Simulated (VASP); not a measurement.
# Hf2AlN3 (I-4m2) in VASP: relaxation of cell and atoms with PBE

Aim: the relaxation of cell and atoms of Hf2AlN3 with PBE.

Everything below comes from runs of VASP 6.6.1. Logs are shortened: lines on timing, memory, paths and dates and some standing lists are left out, and cuts for length are marked.

## (1) The cell of the first run

The structure is tetragonal, space group I-4m2 (No. 119). Conventional cell: a = 3.369 Å, b = 3.369 Å, c = 14.342 Å, α = 90.00°, β = 90.00°, γ = 90.00°. Hf (site symmetry 2mm) has 4 N at 2.11 to 2.13 Å within 2.8 Å. Al (site symmetry -4m2) has 4 N at 1.97 Å within 2.6 Å. N (site symmetry 2mm) has 2 Al at 1.97 Å and 2 Hf at 2.13 Å within 2.6 Å. N (site symmetry -4m2) has 4 Hf at 2.11 Å within 2.8 Å.

## (2) Relaxation of cell and atoms, PBE

Input file INCAR:

```
PREC = Accurate ; ENCUT = 600
EDIFF = 1E-6 ; ISMEAR = 0
SIGMA = 0.1 ; LREAL = False
LASPH = True ; NELM = 60
ALGO = Fast ; ISIF = 3
LWAVE = False ; LCHARG = False
GGA = PE ; IBRION = 2
NSW = 100 ; EDIFFG = -0.01
KPAR = 4
```

Input file KPOINTS:

```
Automatic mesh
0
Gamma
  16 16 16
```

Input file POSCAR:

```
Hf2AlN3
1.0
   -1.6846565149      1.6846565149      7.1708433543
    1.6846565149     -1.6846565149      7.1708433543
    1.6846565149      1.6846565149     -7.1708433543
Hf Al N
2 1 3
Direct
    0.8382869958      0.8382869958      0.0000000000
    0.1617130042      0.1617130042      0.0000000000
    0.5000000000      0.5000000000      0.0000000000
    0.4289657993      0.9289657993      0.5000000000
    0.0710342007      0.5710342007      0.5000000000
    0.7500000000      0.2500000000      0.5000000000
```

Potentials or basis: VASP PAW PBE potentials, release 64 (Hf_pv, Al, N).

Started as:

```
$ cat potpaw_PBE.64/Hf_pv/POTCAR potpaw_PBE.64/Al/POTCAR potpaw_PBE.64/N/POTCAR > POTCAR
$ mpirun -np 4 vasp_std > vasp.out
```

OUTCAR:

```text
PREC = Accurate
   ENCUT = 600
   EDIFF = 1E-6
   ISMEAR = 0
   LREAL = False
   LASPH = True
   NELM = 60
   ISIF = 3
   GGA = PE
   IBRION = 2
   NSW = 100
   EDIFFG = -0.01

 ion  position               nearest neighbor table
   1  0.838  0.838  0.000-   6 2.11   6 2.11   4 2.13   4 2.13   3 3.32   3 3.32   3 3.32   3 3.32
                             2 3.48   2 3.48   2 3.48   2 3.48
   2  0.162  0.162  0.000-   6 2.11   6 2.11   5 2.13   5 2.13   3 3.32   3 3.32   3 3.32   3 3.32
                             1 3.48   1 3.48   1 3.48   1 3.48
   3  0.500  0.500  0.000-   5 1.97   4 1.97   5 1.97   4 1.97   1 3.32   2 3.32   2 3.32   2 3.32
                             1 3.32   2 3.32   1 3.32   1 3.32
   4  0.429  0.929  0.500-   3 1.97   3 1.97   1 2.13   1 2.13
   5  0.071  0.571  0.500-   3 1.97   3 1.97   2 2.13   2 2.13
   6  0.750  0.250  0.500-   1 2.11   2 2.11   1 2.11   2 2.11

  LATTYP: Found a body centered tetragonal cell.
 ALAT       =     3.3693130298
 C/A-ratio  =     4.2565610799

  Lattice vectors:

 A1 = (  -1.6846565149,   1.6846565149,   7.1708433543)
 A2 = (   1.6846565149,  -1.6846565149,   7.1708433543)
 A3 = (   1.6846565149,   1.6846565149,  -7.1708433543)

Analysis of symmetry for initial positions (statically):
=====================================================================
 Subroutine PRICEL returns:
 Original cell was already a primitive cell.

 Routine SETGRP: Setting up the symmetry group for a
 body centered tetragonal supercell.

 Subroutine GETGRP returns: Found  8 space group operations
 (whereof  8 operations were pure point group operations)
 out of a pool of 16 trial point group operations.

The static configuration has the point symmetry D_2d.

Analysis of symmetry for dynamics (positions and initial velocities):
=====================================================================
 Subroutine PRICEL returns:
 Original cell was already a primitive cell.

 Routine SETGRP: Setting up the symmetry group for a
 body centered tetragonal supercell.

 Subroutine GETGRP returns: Found  8 space group operations
 (whereof  8 operations were pure point group operations)
 out of a pool of 16 trial point group operations.

The dynamic configuration has the point symmetry D_2d.

 Subroutine INISYM returns: Found  8 space group operations
 (whereof  8 operations are pure point group operations),
 and found     1 'primitive' translations

----------------------------------------------------------------------------------------

                                     Primitive cell

  volume of cell :      81.4054

  direct lattice vectors                    reciprocal lattice vectors
    -1.684656515  1.684656515  7.170843354     0.000000000  0.296796407  0.069726806
     1.684656515 -1.684656515  7.170843354     0.296796407  0.000000000  0.069726806
     1.684656515  1.684656515 -7.170843354     0.296796407  0.296796407  0.000000000

  length of vectors
     7.556264259  7.556264259  7.556264259     0.304876917  0.304876917  0.419733503

  position of ions in fractional coordinates (direct lattice)
     0.838286996  0.838286996  0.000000000
     0.161713004  0.161713004  0.000000000
     0.500000000  0.500000000  0.000000000
     0.428965799  0.928965799  0.500000000
     0.071034201  0.571034201  0.500000000
     0.750000000  0.250000000  0.500000000

  ion indices of the primitive-cell ions
   primitive index   ion index
                 1           1
                 2           2
                 3           3
                 4           4
                 5           5
                 6           6

----------------------------------------------------------------------------------------

 KPOINTS: Automatic mesh

Automatic generation of k-mesh.
 Grid dimensions read from file:
 generate k-points for:   16   16   16

 Generating k-lattice:

  Cartesian coordinates                     Fractional coordinates (reciprocal lattice)
     0.000000000  0.018549775  0.004357925     0.062500000  0.000000000  0.000000000
     0.018549775  0.000000000  0.004357925     0.000000000  0.062500000  0.000000000
     0.018549775  0.018549775  0.000000000     0.000000000  0.000000000  0.062500000

  Length of vectors
     0.019054807  0.019054807  0.026233344

  Shift w.r.t. Gamma in fractional coordinates (k-lattice)
     0.000000000  0.000000000  0.000000000

 Subroutine IBZKPT returns following result:
 ===========================================

 Found    349 irreducible k-points:

 Following reciprocal coordinates:
            Coordinates               Weight
  0.000000  0.000000  0.000000      1.000000
  0.062500 -0.000000  0.000000      8.000000
  0.125000 -0.000000  0.000000      8.000000
  0.187500 -0.000000  0.000000      8.000000
  0.250000 -0.000000  0.000000      8.000000
  0.312500 -0.000000  0.000000      8.000000
[... 16 lines left out ...]
 -0.125000  0.062500 -0.000000     16.000000
 -0.062500  0.062500  0.000000      4.000000
 [... further k-points ...]
   k-points           NKPTS =    349   k-points in BZ     NKDIM =    349   number of bands    NBANDS=     23
   number of dos      NEDOS =    301   number of ions     NIONS =      6
   total plane-waves  NPLWV = 216000
   dimension x,y,z NGX =    60 NGY =   60 NGZ =   60
   dimension x,y,z NGXF=   120 NGYF=  120 NGZF=  120
   ions per type =               2   1   3
   NGX,Y,Z   is equivalent  to a cutoff of  13.20, 13.20, 13.20 a.u.
   NGXF,Y,Z  is equivalent  to a cutoff of  26.40, 26.40, 26.40 a.u.
 SYSTEM =  unknown system
   PREC   = accura    normal or accurate (medium, high low for compatibility)
   ISTART =      0    job   : 0-new  1-cont  2-samecut
   ICHARG =      2    charge: 1-file 2-atom 10-const
   ISPIN  =      1    spin polarized calculation?
   LNONCOLLINEAR =      F non collinear calculations
   LSORBIT =      F    spin-orbit coupling
   LASPH  =      T    aspherical Exc in radial PAW
   ENCUT  =  600.0 eV  44.10 Ry    6.64 a.u.  15.09 15.09 15.09*2*pi/ulx,y,z
   NELM   =     60;   NELMIN=  2; NELMDL= -5     # of ELM steps
   EDIFF  = 0.1E-05   stopping-criterion for ELM
   LREAL  =      F    real-space projection
   EDIFFG = -.1E-01   stopping-criterion for IOM
   NSW    =    100    number of steps for IOM
   IBRION =      2    ionic relax: 0-MD 1-quasi-New 2-CG
   NFREE  =      1    steps in history (QN), initial steepest desc. (CG)
   ISIF   =      3    stress and relaxation
   ISYM   =      2    0-nonsym 1-usesym 2-fastsym
   POTIM  = 0.5000    time-step for ionic-motion
   TEBEG  =    0.0;   TEEND  =   0.0 temperature during run
   PSTRESS=    0.0 pullay stress
   NELECT =      38.0000    total number of electrons
   NUPDOWN=      -1.0000    fix difference up-down
   EMIN   =  10.00;   EMAX   =-10.00  energy-range for DOS
   EFERMI =   0.00;   METHOD = LEGACY
   ISMEAR =     0;   SIGMA  =   0.10  broadening in eV -4-tet -1-fermi 0-gaus
   EFERMI_NEDOS =   21; number of points for ismear=-14 and -15
   IALGO  =     68    algorithm
   IMIX   =      4    mixing-type and parameters
     AMIX     =   0.40;   BMIX     =  1.00
     AMIX_MAG =   1.60;   BMIX_MAG =  1.00
  volume/ion in A,a.u.               =      13.57        91.56
  Fermi-wavevector in a.u.,A,eV,Ry     =   1.269945  2.399849 21.942949  1.612761
  Thomas-Fermi vector in A             =   2.402959
   LORBIT       =      0    0 simple, 1 ext, 2 COOP (PROOUT), +10 PAW based schemes
   GGA     = PE    functional components
   LHFCALC =     F    Hartree Fock is set to
   AEXX    =    0.0000 exact exchange contribution
   IVDW    =     0    specifies the selected vdW correction
   LEPSILON=     F    determine dielectric tensor
   LRPA    =     F    only Hartree local field effects (RPA)
 conjugate gradient relaxation of ions
 non-spin polarized calculation
 RMM-DIIS sequential band-by-band and
 Gauss-broadening in eV      SIGMA  =   0.10
  energy-cutoff  :      600.00
  volume of cell :       81.41
 maximum number of plane-waves:      2752
   NGX = 31   NGY = 31   NGZ = 31

--------------------------------------- Ionic step        1  -------------------------------------------

 number of electron      37.9999998 magnetization

 Free energy of the ion-electron system (eV)
  ---------------------------------------------------
  ext. energy  EPLUGINS =         0.00000000
  ---------------------------------------------------
  free energy    TOTEN  =       -56.11357191 eV

  energy without entropy =      -56.09913193  energy(sigma->0) =      -56.10635192

------------------------ aborting loop because EDIFF is reached ----------------------------------------

  FORCE on cell =-STRESS in cart. coord.  units (eV):
  Direction    XX          YY          ZZ          XY          YZ          ZX
  --------------------------------------------------------------------------------------
  -------------------------------------------------------------------------------------
  Total       -0.5870036     -0.5870036     -0.6849194      0.0000000      0.0000000      0.0000000
  in kB      -11.5530970    -11.5530970    -13.4802232      0.0000000      0.0000000      0.0000000
  external PRESSURE =     -12.1954724 kB  Pullay stress =       0.0000000 kB
[... 145 lines left out ...]
  energy  without entropy=      -56.1014635860  energy(sigma->0) =      -56.10858111

--------------------------------------- Ionic step        5  -------------------------------------------

 number of electron      37.9999998 magnetization

 Free energy of the ion-electron system (eV)
  ---------------------------------------------------
  ext. energy  EPLUGINS =         0.00000000
  ---------------------------------------------------
  free energy    TOTEN  =       -56.11573638 eV

  energy without entropy =      -56.10149124  energy(sigma->0) =      -56.10861381

 E-fermi :   6.6916     XC(G=0): -11.1082

 val. band max:        6.6881951777   @ k =   0.4375   0.3125   0.1250
 cond. band min:       6.6962020893   @ k =   0.3750   0.3750   0.0000
 fundamental gap:      0.0080069116
 Fermi energy:         6.6916157306

 k-point     1 :       0.0000    0.0000    0.0000
  band No.  band energies     occupation
      1     -24.9038      2.00000
      2     -24.6564      2.00000
      3     -24.6564      2.00000
      4     -24.6310      2.00000
      5     -24.5319      2.00000
      6     -24.5319      2.00000
[... 613 lines left out ...]
     22       8.7865      0.00000
     23       9.3102      0.00000

 [... further k-points ...]

------------------------ aborting loop because EDIFF is reached ----------------------------------------

  FORCE on cell =-STRESS in cart. coord.  units (eV):
  Direction    XX          YY          ZZ          XY          YZ          ZX
  --------------------------------------------------------------------------------------
  -------------------------------------------------------------------------------------
  Total        0.0027204      0.0027204     -0.0208640      0.0000000      0.0000000      0.0000000
  in kB        0.0538794      0.0538794     -0.4132195      0.0000000      0.0000000      0.0000000
  external PRESSURE =      -0.1018202 kB  Pullay stress =       0.0000000 kB
[... 21 lines left out ...]
  FREE ENERGIE OF THE ION-ELECTRON SYSTEM (eV)
  ---------------------------------------------------
  free  energy   TOTEN  =       -56.1157363838 eV

  energy  without entropy=      -56.1014912360  energy(sigma->0) =      -56.10861381

 reached required accuracy - stopping structural energy minimisation
```

Run time: 65 min. Hardware: 4 MPI ranks of Oxide Virtual Turin-like, shared host; peak memory 1.1 GiB.

What came out:

- Free energy: -56.1157 eV
- Relaxed volume: 13.48 Å³/atom
- Relaxed cell: a = 7.537 Å, b = 7.537 Å, c = 7.537 Å, α = 154.22°, β = 154.22°, γ = 36.78°
- Space group after relaxing (to 0.1 Å): I-4m2 (No. 119)
- Energy gained by relaxing: 0.4 meV/atom
- Ionic steps: 5
- Pressure after relaxing: 0.0 GPa
- Largest force after relaxing: 0.006 eV/Å
- Band gap on the k mesh: zero (bands 19 and 20 overlap by 1.51 eV)

Forces in eV/Å, atoms in the order of the input:
```
Hf   0.000  0.000 -0.006
Hf   0.000  0.000  0.006
Al   0.000  0.000  0.000
N    0.000  0.000 -0.005
N    0.000  0.000  0.005
N    0.000  0.000  0.000
```

The path:
```
step  energy change (eV)  largest force (eV/Å)  pressure (GPa)  volume (Å³)
   1              0.0000                0.0466           -1.22        81.41
   2              0.0015                0.0522            1.68        80.19
   3             -0.0021                0.0225            0.02        80.88
   4             -0.0021                0.0228            0.00        80.89
   5             -0.0022                0.0056           -0.01        80.90
```

Final structure:
```yaml
crystal:
  lattice:
    - [-1.68153, 1.68153, 7.15252]
    - [1.68153, -1.68153, 7.15252]
    - [1.68153, 1.68153, -7.15252]
  atoms:
    - { symbol: Hf, position: [0.83815, 0.83815, 0.00000] }
    - { symbol: Hf, position: [0.16185, 0.16185, 0.00000] }
    - { symbol: Al, position: [0.50000, 0.50000, 0.00000] }
    - { symbol: N, position: [0.42889, 0.92889, 0.50000] }
    - { symbol: N, position: [0.07111, 0.57111, 0.50000] }
    - { symbol: N, position: [0.75000, 0.25000, 0.50000] }
```

Caveat: spin-orbit coupling is left out, which moves the levels of the heavy elements.
